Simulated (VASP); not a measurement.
# Li (P6_3/mmc) in VASP: elastic constants with LDA

Aim: the elastic constants of Li with LDA.

All numbers are computed with VASP 6.6.1; they aren't measurements. Logs are shortened: lines on timing, memory, paths and dates and some standing lists are left out, and cuts for length are marked.

### 1 The cell of the first run

It takes space group P6_3/mmc (No. 194, hexagonal). Conventional cell: a = 2.992 Å, b = 2.992 Å, c = 4.897 Å, α = 90.00°, β = 90.00°, γ = 120.00°. Li (site symmetry -6m2) has 12 Li at 2.99 to 3.00 Å within 3.9 Å.

This isn't the form of Li at room conditions, which is bcc.

### 2 Elastic constants, LDA

The input, INCAR:

```
  PREC = Accurate
  ENCUT = 600
  EDIFF = 1E-8
  ISMEAR = -1
  SIGMA = 0.05
  LREAL = F
  LASPH = T
  NELM = 100
  ALGO = Normal
  ISIF = 3
  LWAVE = F
  LCHARG = F
  IBRION = 6
  NFREE = 2
  POTIM = 0.015
  NSW = 1
```

The input, KPOINTS:

```
regular mesh
0
Gamma
  16 16 8
```

The input, POSCAR:

```
Li
1.0
    2.9915266495      0.0000000000      0.0000000000
   -1.4957633247      2.5907380745      0.0000000000
    0.0000000000      0.0000000000      4.8972519777
Li
2
Direct
    0.3333333333      0.6666666667      0.2500000000
    0.6666666667      0.3333333333      0.7500000000
```

Potentials or basis: VASP PAW LDA potentials, release 64 (Li_sv).

On the command line:

```bash
> cat potpaw_LDA.64/Li_sv/POTCAR > POTCAR
> mpirun -np 1 vasp_std > vasp.out
```

OUTCAR:

```text
PREC = Accurate
   ENCUT = 600
   EDIFF = 1E-8
   ISMEAR = -1
   LREAL = F
   LASPH = T
   NELM = 100
   ISIF = 3
   IBRION = 6
   NFREE = 2
   POTIM = 0.015
   NSW = 1

 ion  position               nearest neighbor table
   1  0.333  0.667  0.250-
   2  0.667  0.333  0.750-

  LATTYP: Found a hexagonal cell.
 ALAT       =     2.9915266495
 C/A-ratio  =     1.6370410668

  Lattice vectors:

 A1 = (   2.9915266495,   0.0000000000,   0.0000000000)
 A2 = (  -1.4957633247,   2.5907380745,   0.0000000000)
 A3 = (   0.0000000000,   0.0000000000,   4.8972519777)

Analysis of symmetry for initial positions (statically):
=====================================================================
 Subroutine PRICEL returns:
 Original cell was already a primitive cell.

 Routine SETGRP: Setting up the symmetry group for a
 hexagonal supercell.

 Subroutine GETGRP returns: Found 24 space group operations
 (whereof 12 operations were pure point group operations)
 out of a pool of 24 trial point group operations.

The static configuration has the point symmetry D_3d.
 The point group associated with its full space group is D_6h.

Analysis of symmetry for dynamics (positions and initial velocities):
=====================================================================
 Subroutine PRICEL returns:
 Original cell was already a primitive cell.

 Routine SETGRP: Setting up the symmetry group for a
 hexagonal supercell.

 Subroutine GETGRP returns: Found 24 space group operations
 (whereof 12 operations were pure point group operations)
 out of a pool of 24 trial point group operations.

The dynamic configuration has the point symmetry D_3d.
 The point group associated with its full space group is D_6h.

 Subroutine INISYM returns: Found 24 space group operations
 (whereof 12 operations are pure point group operations),
 and found     1 'primitive' translations

----------------------------------------------------------------------------------------

                                     Primitive cell

  volume of cell :      37.9550

  direct lattice vectors                    reciprocal lattice vectors
     2.991526649  0.000000000  0.000000000     0.334277483  0.192995195  0.000000000
    -1.495763325  2.590738074  0.000000000     0.000000000  0.385990390  0.000000000
     0.000000000  0.000000000  4.897251978     0.000000000  0.000000000  0.204196150

  length of vectors
     2.991526649  2.991526649  4.897251978     0.385990390  0.385990390  0.204196150

  position of ions in fractional coordinates (direct lattice)
     0.333333333  0.666666667  0.250000000
     0.666666667  0.333333333  0.750000000

  ion indices of the primitive-cell ions
   primitive index   ion index
                 1           1
                 2           2

----------------------------------------------------------------------------------------

 KPOINTS: regular mesh

Automatic generation of k-mesh.
 Grid dimensions read from file:
 generate k-points for:   16   16    8

 Generating k-lattice:

  Cartesian coordinates                     Fractional coordinates (reciprocal lattice)
     0.020892343  0.012062200  0.000000000     0.062500000  0.000000000  0.000000000
     0.000000000  0.024124399  0.000000000     0.000000000  0.062500000  0.000000000
[... 110 lines left out ...]

  FORCE on cell =-STRESS in cart. coord.  units (eV):
  Direction    XX          YY          ZZ          XY          YZ          ZX
  --------------------------------------------------------------------------------------
  -------------------------------------------------------------------------------------
  Total       -0.0363773     -0.0363773     -0.0341001     -0.0000000     -0.0000000      0.0000000
  in kB       -1.5355782     -1.5355782     -1.4394506     -0.0000000     -0.0000000      0.0000000
  external PRESSURE =      -1.5035357 kB  Pullay stress =       0.0000000 kB
[... 89 lines left out ...]
  FREE ENERGIE OF THE ION-ELECTRON SYSTEM (eV)
  ---------------------------------------------------
  free  energy   TOTEN  =        -4.0969445495 eV

  energy  without entropy=       -4.0894038978  energy(sigma->0) =       -4.09317422

[... ionic steps 4 to 14 ...]

--------------------------------------- Ionic step       15  -------------------------------------------

 number of electron       6.0000002 magnetization

------------------------ aborting loop because EDIFF is reached ----------------------------------------
[... 67 lines left out ...]
--------------------------------------- Ionic step       17  -------------------------------------------

 number of electron       6.0000006 magnetization

 Free energy of the ion-electron system (eV)
  ---------------------------------------------------
  ext. energy  EPLUGINS =         0.00000000
  ---------------------------------------------------
  free energy    TOTEN  =        -4.09703584 eV

  energy without entropy =       -4.08957046  energy(sigma->0) =       -4.09330315

 E-fermi :   0.7896     XC(G=0):  -7.3121

 val. band max:        0.7638287290   @ k =   0.3125   0.1250   0.5000
 cond. band min:       0.8069253810   @ k =   0.0625   0.0000   0.0000
 fundamental gap:      0.0430966520
 Fermi energy:         0.7896019360

 k-point     1 :       0.0000    0.0000    0.0000
  band No.  band energies     occupation
      1     -44.7274      2.00000
      2     -44.7016      2.00000
      3      -2.7848      2.00000
      4       0.7212      1.59397
      5       3.9555      0.00000
      6      13.6534      0.00000
      7      13.6534      0.00000
[... 221 lines left out ...]
 k-point    24 :       0.2500    0.1875    0.0000
  band No.  band energies     occupation
      1     -44.7049      2.00000
      2     -44.6933      2.00000
      3      -0.4565      2.00000
      4       3.8616      0.00000
      5       4.0675      0.00000
      6       5.8867      0.00000
      7       8.0787      0.00000

 [... further k-points ...]
[... 5 lines left out ...]
  --------------------------------------------------------------------------------------
  -------------------------------------------------------------------------------------
  Total       -0.0364259     -0.0364259     -0.0342003     -0.0000000      0.0000000     -0.0000000
  in kB       -1.5376310     -1.5376310     -1.4436817     -0.0000000      0.0000000     -0.0000000
  external PRESSURE =      -1.5063146 kB  Pullay stress =       0.0000000 kB
[... 17 lines left out ...]
  FREE ENERGIE OF THE ION-ELECTRON SYSTEM (eV)
  ---------------------------------------------------
  free  energy   TOTEN  =        -4.0970358424 eV

  energy  without entropy=       -4.0895704613  energy(sigma->0) =       -4.09330315

 INTERNAL STRAIN TENSORS FROM STRAINED CELLS
 ============================================

 INTERNAL STRAIN TENSOR FOR ION    1 for displacements in x,y,z  (eV/Angst):
          X           Y           Z          XY          YZ          ZX
  --------------------------------------------------------------------------------
  x    -0.00000     0.00000     0.00000    -0.47761    -0.00000     0.00000
  y    -0.47768     0.47367    -0.00000     0.00005    -0.00002     0.00001
  z     0.00000     0.00000     0.00000     0.00000     0.00054     0.00000

 INTERNAL STRAIN TENSORS FROM DISPLACED ATOMS
 ============================================

 INTERNAL STRAIN TENSOR FOR ION    1 for displacements in x,y,z  (eV/Angst):
          X           Y           Z          XY          YZ          ZX
  --------------------------------------------------------------------------------
  x    -0.00000     0.00000     0.00000    -0.47917     0.00000     0.00000
  y    -0.47917     0.47917    -0.00000     0.00000     0.00000     0.00000
  z     0.00000     0.00000     0.00000     0.00000     0.00000    -0.00000

 INTERNAL STRAIN TENSOR FOR ION    2 for displacements in x,y,z  (eV/Angst):
          X           Y           Z          XY          YZ          ZX
  --------------------------------------------------------------------------------
  x     0.00000    -0.00000    -0.00000     0.47917     0.00000     0.00000
  y     0.47917    -0.47917     0.00000    -0.00000     0.00000     0.00000
  z    -0.00000    -0.00000    -0.00000    -0.00000     0.00000     0.00000

 Eigenvectors and eigenvalues of the dynamical matrix
 ----------------------------------------------------

   1 f  =    9.768214 THz    61.375501 2PiTHz  325.832561 cm-1    40.398071 meV
             X         Y         Z           dx          dy          dz
     -0.000000  1.727159  1.224313     0.000000    0.000000   -0.707107
      1.495763  0.863579  3.672939     0.000000   -0.000000    0.707107
[... 11 lines left out ...]
   4 f  =    0.000000 THz     0.000000 2PiTHz    0.000001 cm-1     0.000000 meV
             X         Y         Z           dx          dy          dz
     -0.000000  1.727159  1.224313     0.138018    0.690959    0.059385
      1.495763  0.863579  3.672939     0.138018    0.690959    0.059385

   5 f/i=    0.000000 THz     0.000000 2PiTHz    0.000002 cm-1     0.000000 meV
             X         Y         Z           dx          dy          dz
     -0.000000  1.727159  1.224313     0.693493   -0.137128   -0.016241
      1.495763  0.863579  3.672939     0.693493   -0.137128   -0.016241

   6 f/i=    0.000000 THz     0.000001 2PiTHz    0.000004 cm-1     0.000001 meV
             X         Y         Z           dx          dy          dz
     -0.000000  1.727159  1.224313    -0.004353    0.061412   -0.704421
      1.495763  0.863579  3.672939    -0.004353    0.061412   -0.704421

--------------------------------------------------------------------------------------------------------

 ELASTIC MODULI CONTR FROM IONIC RELAXATION (kBar)
 Direction    XX          YY          ZZ          XY          YZ          ZX
 --------------------------------------------------------------------------------
 XX         -45.8856     45.8856     -0.0000     -0.0000      0.0000      0.0000
 YY          45.8856    -45.8856      0.0000     -0.0000      0.0000      0.0000
 ZZ          -0.0000      0.0000     -0.0000      0.0000      0.0000      0.0000
 XY          -0.0000     -0.0000      0.0000    -45.8856      0.0000      0.0000
 YZ           0.0000      0.0000      0.0000      0.0000      0.0000      0.0000
 ZX           0.0000      0.0000      0.0000      0.0000      0.0000     -0.0000
 --------------------------------------------------------------------------------

 TOTAL ELASTIC MODULI (kBar)
 Direction    XX          YY          ZZ          XY          YZ          ZX
 --------------------------------------------------------------------------------
 XX         242.4319    137.7093     43.7192      0.0000     -0.0000      0.0000
 YY         137.7093    242.4319     43.7192      0.0000     -0.0000      0.0000
 ZZ          43.7192     43.7192    339.8404      0.0000     -0.0000      0.0000
 XY           0.0000      0.0000      0.0000     52.3613      0.0000      0.0000
 YZ          -0.0000      0.0000     -0.0000      0.0000     33.6353      0.0000
 ZX           0.0000      0.0000      0.0000     -0.0000      0.0000     33.6353
 --------------------------------------------------------------------------------
```

Run time: 5.6 min. Hardware: 1 thread of Intel Xeon 6975P-C (Granite Rapids), shared host; peak memory 0.43 GiB.

Results:

```
Voigt bulk modulus            : 14 GPa
Highest phonon frequency at Γ : 326 cm⁻¹
```

Phonon frequencies in cm⁻¹ (negative: imaginary):
```csv
q point,frequencies
"(0.000, 0.000, 0.000)",0 0 0 128 128 326
```

Elastic tensor in Voigt notation (GPa, in the Cartesian axes of the cell as first typed):
```
24 14  4  0  0  0
14 24  4  0  0  0
 4  4 34  0  0  0
 0  0  0  3  0  0
 0  0  0  0  3  0
 0  0  0  0  0  5
```

Clamped-ion elastic tensor (GPa):
```
29  9  4  0  0  0
 9 29  4  0  0  0
 4  4 34  0  0  0
 0  0  0  3  0  0
 0  0  0  0  3  0
 0  0  0  0  0 10
```

On the elastic constants: the cell is under a tension of 0.15 GPa (a pressure of −0.15 GPa), the mean of the first three numbers on OUTCAR's first "in kB" line. With IBRION = 6, VASP's tables follow a convention in which the nine constants of the upper-left block (C11, C12, …, C33) lack the cell's pressure, while stability, moduli and sound speeds follow from the slopes of stress against strain, which include it. So 0.15 GPa was taken from those nine, and the others, such as C44, are unchanged. The table in the OUTCAR excerpt is as VASP printed it.

Caveat: the cutoff is under 1.25 times the usual one of these potentials, so pressure, stress and relaxed cells hold a basis-set (Pulay) error.
